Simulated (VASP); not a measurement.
Runs of VASP 6.6.1 on GaN. The structure is that of space group Imm2 (No. 44), or close to it. The cells are those of the table. 

```tsv
cell	gap on the mesh (eV)	pressure (GPa)	largest force (eV/Å)
a = 3.189, b = 3.189, c = 3.366 Å, angles 58.1, 58.1, 56.3°, 2 atoms	1.64	(c)	(a)
a = 3.189, b = 3.189, c = 3.336 Å, angles 58.5, 58.5, 56.9°, 2 atoms	(d)	2.1	0.82
a = 3.190, b = 3.190, c = 3.396 Å, angles 57.8, 57.8, 55.6°, 2 atoms	1.52	4.4	(b)
a = 3.191, b = 3.191, c = 2.948 Å, angles 62.5, 62.5, 64.9°, 2 atoms	1.38	5.8	1.39
```

Alike in all rows: task single point; level r2SCAN; potentials or basis VASP PAW PBE potentials, release 64 (Ga_d, N); no spin polarisation; k mesh 10 × 10 × 10; cutoff (eV) 520; smearing gaussian 0.05 eV.

Q: Fill in the values left out.

A: (a) 1.00; (b) 1.19; (c) 3.1; (d) 1.76.

Caveats: the PAW data sets were made with another functional, which shifts forces and pressure a little.

A k mesh can miss the band edges, and the runs leave out spin-orbit coupling on Ga.

Timing: 4 timed runs behind this (r2SCAN single point; inputs of 2 atoms) needed 3.7 to 5.9 min of wall time each, on one MPI rank of Intel Xeon Platinum 8375C (Ice Lake). Launch command: `mpirun -np 1 vasp_std > vasp.out`. The hosts were shared with other jobs.
